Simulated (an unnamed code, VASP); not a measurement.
# Mo: VASP beside the unnamed code

```
Mo
1.0
    -1.37117   -2.37493    0.00000
     1.37117   -2.37493    0.00000
     0.00000    0.00000   10.46828
Mo
4
Direct
  0.00000 0.00000 0.83321
  0.00000 0.00000 0.11903
  0.00000 0.00000 0.35709
  0.00000 0.00000 0.59515
```

Alike in both runs: task single point; functional PBEsol; k mesh 25 × 25 × 6; occupations gaussian, width 0.15 eV; no spin polarisation.

|  | VASP | unnamed code |
| --- | --- | --- |
| version | VASP 6.6.1 | unnamed code |
| potentials or method | VASP PAW PBE potentials, release 64 (Mo_sv) | scalar-relativistic, plane waves, PAW |
| plane-wave cutoff (eV) | 520 | 420 |
| valence electrons in the cell | 56 | 56 |

The unnamed code gave:

```
gap on the k mesh at the Fermi level (eV)                     : none
pressure (GPa)                                                : -5.8
traceless stress, the component that is largest in VASP (GPa) : -6.51
rms of the force components (eV/Å)                            : 0.453
```

Question: Which values does VASP return?

Answer: gap on the k mesh at the Fermi level (eV): none; pressure (GPa): -5.3; traceless stress, the component that is largest in VASP (GPa): -6.35; rms of the force components (eV/Å): 0.464.

VASP's potentials were made for PBE, not for PBEsol. Atom by atom the forces differ by 0.012 eV/Å (rms over components). A gap of «none» marks a metal or a gap that the smearing closes. The functional is the same, so the differences come from potentials, cutoffs and numerics.

How long it took:

|  | VASP | unnamed code |
| --- | --- | --- |
| wall time | not given | 12 s |
| run on | 1 core | 2 threads |
| processor | Intel Xeon 8259CL | Arm Neoverse V2 |
| launch command | `mpirun -np 1 vasp_std > vasp.out` | `dft run input.yaml --threads 2 --pin off --max-ram 5120MiB --backend cpu --events-out ev --progress --plain --runs-dir out` |

Each run was timed once on a shared host, so it is rough. A time includes anything else that the run computed. The unnamed code was a development build. These times show the scale of the cost.
